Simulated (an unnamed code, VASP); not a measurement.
**One calculation of La3GeI3, two programs**

```
CELL_PARAMETERS angstrom
-6.30180 6.30180 6.30180
6.30180 -6.30180 6.30180
6.30180 6.30180 -6.30180
ATOMIC_POSITIONS crystal
La 0.26332 0.75000 0.23668
La 0.75000 0.01332 0.48668
La 0.01332 0.02664 0.26332
La 0.02664 0.26332 0.01332
La 0.23668 0.47336 0.48668
La 0.75000 0.23668 0.26332
La 0.48668 0.75000 0.01332
La 0.47336 0.48668 0.23668
La 0.23668 0.26332 0.75000
La 0.26332 0.01332 0.02664
La 0.48668 0.23668 0.47336
La 0.01332 0.48668 0.75000
Ge 0.50000 0.00000 0.25000
Ge 0.00000 0.25000 0.50000
Ge 0.25000 0.25000 0.25000
Ge 0.25000 0.50000 0.00000
I 0.25000 0.99003 0.50997
I 0.99003 0.98006 0.74003
I 0.98006 0.74003 0.99003
I 0.74003 0.25000 0.75997
I 0.25000 0.75997 0.74003
I 0.50997 0.25000 0.99003
I 0.51994 0.50997 0.75997
I 0.75997 0.51994 0.50997
I 0.74003 0.99003 0.98006
I 0.75997 0.74003 0.25000
I 0.99003 0.50997 0.25000
I 0.50997 0.75997 0.51994
```

Alike in both runs: functional PBE; k mesh 4 × 4 × 4; occupations fermi-dirac, width 0.05 eV; no spin polarisation.

The unnamed code relaxed the structure, and its values are those at the end. VASP's run is a single point on that final structure, the one shown.

|  | VASP | unnamed code |
| --- | --- | --- |
| version | VASP 6.6.1 | unnamed code |
| potentials or method | VASP PAW PBE potentials, release 64 (La, Ge_d, I) | plane-wave PAW, scalar-relativistic |
| plane-wave cutoff (eV) | 520 | 420 |
| valence electrons in the cell | 272 | 392 |

```tsv
	VASP	unnamed code	unnamed code less VASP
pressure (GPa)	1.2	1.3	+0.07
```

VASP's potentials hold 272 valence electrons a cell and the unnamed code's 392, so a difference there can come from the potentials and not from the codes. The unnamed code's warnings: stress scf threshold loose.

Neither program's run includes spin-orbit coupling.

Run times:

|  | unnamed code | VASP |
| --- | --- | --- |
| wall time | 14 min | not given |
| run on | 2 threads | 4 cores (one MPI rank each) |
| processor | Intel Xeon at 2.5 GHz (Skylake/Cascade Lake) | Intel Xeon Platinum 8259CL (Skylake/Cascade Lake) |
| launch command | `dft run input.yaml --threads 2 --pin off --max-ram 5120MiB --backend cpu --events-out ev --progress --plain --runs-dir out` | `mpirun -np 4 vasp_std > vasp.out` |

Each run was timed once on a host shared with other jobs, which can slow it. The unnamed code's time covers its whole relaxation, of 4 steps. The unnamed code was a development build. These times show the scale of the cost.
